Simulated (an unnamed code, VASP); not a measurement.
# InAs in VASP and in the unnamed code

The input INCAR:

```
PREC = Accurate
ENCUT = 400
EDIFF = 1E-6
ISMEAR = 0
SIGMA = 0.01
LREAL = False
LASPH = True
NELM = 120
ALGO = Normal
ISIF = 2
LWAVE = False
LCHARG = False
LDIPOL = True
IDIPOL = 3
DIPOL = 0.5 0.5 0.500
GGA = PE
IVDW = 12
NBANDS = 16
GGA_COMPAT = False
NELMDL = -8
```

KPOINTS

```
regular mesh
0
Gamma
  9 9 1
```

The input POSCAR:

```
InAs
1.0
    4.3970000000      0.0000000000      0.0000000000
   -2.1985000000      3.8079137004      0.0000000000
    0.0000000000      0.0000000000     28.0000000000
In As
1 1
Direct
    0.3333333333      0.6666666667      0.5102500000
    0.6666666667      0.3333333333      0.4897500000
```

Input for the unnamed code:

```yaml
crystal:
  lattice:
    - [4.397, 0.0, 0.0]
    - [-2.1985, 3.8079137004, 0.0]
    - [0.0, 0.0, 28.0]
  atoms:
    - { symbol: In, position: [0.3333333333, 0.6666666667, 0.51025] }
    - { symbol: As, position: [0.6666666667, 0.3333333333, 0.48975] }
  periodic: [true, true, false]
basis:
  ecutwfc: 420
kpoints:
  mp_grid: { grid: [9, 9, 1] }
hamiltonian:
  xc: pbe
  pseudopotentials: { kind: paw, paw: { folder: soft_1 } }
  dispersion: d3bj
scf:
  occupations: { method: gaussian, width: 0.01 }
output:
  forces: true
  stress: true
  eigenvalues: true
```

Alike in both runs: task single point; functional PBE; dispersion D3(BJ); k mesh 9 × 9 × 1; occupations gaussian, width 0.01 eV; no spin polarisation.

```csv
,VASP,unnamed code
version,VASP 6.6.1,unnamed code
potentials or method,"VASP PAW PBE potentials, release 64 (In_d, As), cutoff 400 eV","scalar-relativistic, plane waves, PAW"
valence electrons in the cell,18,28
```

```tsv
	VASP	unnamed code	unnamed code less VASP
gap on the k mesh at the Fermi level (eV)	0.46	0.47	+0.009
least direct gap on the mesh (eV)	0.65	0.65	+0.007
rms of the force components (eV/Å)	0.073	0.072	-0.0009
```

Atom by atom the forces differ by 0.001 eV/Å (rms over components). VASP's potentials hold 18 valence electrons a cell and the unnamed code's 28, so a difference there can come from the potentials and not from the codes.

How long it took:

- unnamed code: 12 s of wall time on 1 thread of an Intel Xeon Platinum 8488C (Sapphire Rapids), started by `dft run input.yaml --threads 1 --pin off --max-ram 3072MiB --backend cpu --events-out ev --progress --plain --runs-dir out`.

Each run was timed once on a host shared with other jobs, which can slow it. A time includes anything else that the run computed. The unnamed code was a development build.
